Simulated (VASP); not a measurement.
Set up this calculation in VASP 6.6.1, as the native input.

| Property | Result |
| --- | --- |
| Task | single point |
| Functional | PBE |
| Dispersion | D3(BJ) |
| Potentials or basis | VASP PAW PBE potentials, release 64 (Al, O) |
| Cutoff | 600 eV |
| k mesh | 12 × 12 × 12 |
| Occupations | gaussian, width 0.05 eV |
| Spin | no spin polarisation |
| Dipole correction | no |
| Further INCAR settings | ALGO = Normal; EDIFF = 1e-06; NBANDS = 20 |

The structure of Al2O3 lies in POSCAR:

```
Al2O3
1.0
    1.5431425979      0.8909337943      5.4549019427
   -1.5431425979      0.8909337943      5.4549019427
    0.0000000000     -1.7818675886      5.4549019427
Al O
2 3
Direct
    0.8070612800      0.8070612800      0.8070612800
    0.3067396100      0.3067396100      0.3067396100
    0.9718274100      0.9718274100      0.9718274100
    0.4178758700      0.4178758700      0.4178758700
    0.1934948100      0.1934948100      0.1934948100
```

The input as run:

INCAR

```
PREC     = Accurate       # precision mode
ENCUT    = 600            # plane-wave cutoff, eV
EDIFF    = 1E-6           # SCF threshold, eV
ISMEAR   = 0              # smearing method
SIGMA    = 0.05           # smearing width, eV
LREAL    = False          # projectors in reciprocal space
LASPH    = True           # aspherical terms in the spheres
NELM     = 120            # most SCF steps
ALGO     = Normal         # electronic algorithm
ISIF     = 2              # what is computed and relaxed
LWAVE    = False          # write WAVECAR
LCHARG   = True           # write CHGCAR
GGA      = PE             # functional
IVDW     = 12             # dispersion correction
LELF     = True           # ELF
LVHAR    = True         
NBANDS   = 20             # bands
GGA_COMPAT= False
```

KPOINTS

```
regular mesh
0
Gamma
  12 12 12
```

Potentials or basis: VASP PAW PBE potentials, release 64 (Al, O).

Run with:

```bash
$ cat potpaw_PBE.64/Al/POTCAR potpaw_PBE.64/O/POTCAR > POTCAR
$ mpirun -np 1 vasp_std > vasp.out
```

It gave:

| Item | Value |
| --- | --- |
| Pressure | 2.4 GPa |
| Largest force | 0.619 eV/Å |
| Band gap on the k mesh | 3.96 eV |
| Dispersion energy per atom | -0.224 eV |

Caveat: three body term missing.

Wall time 11 min on 1 thread of Intel Xeon 8259CL, with other jobs on the host, peak memory 0.42 GiB.
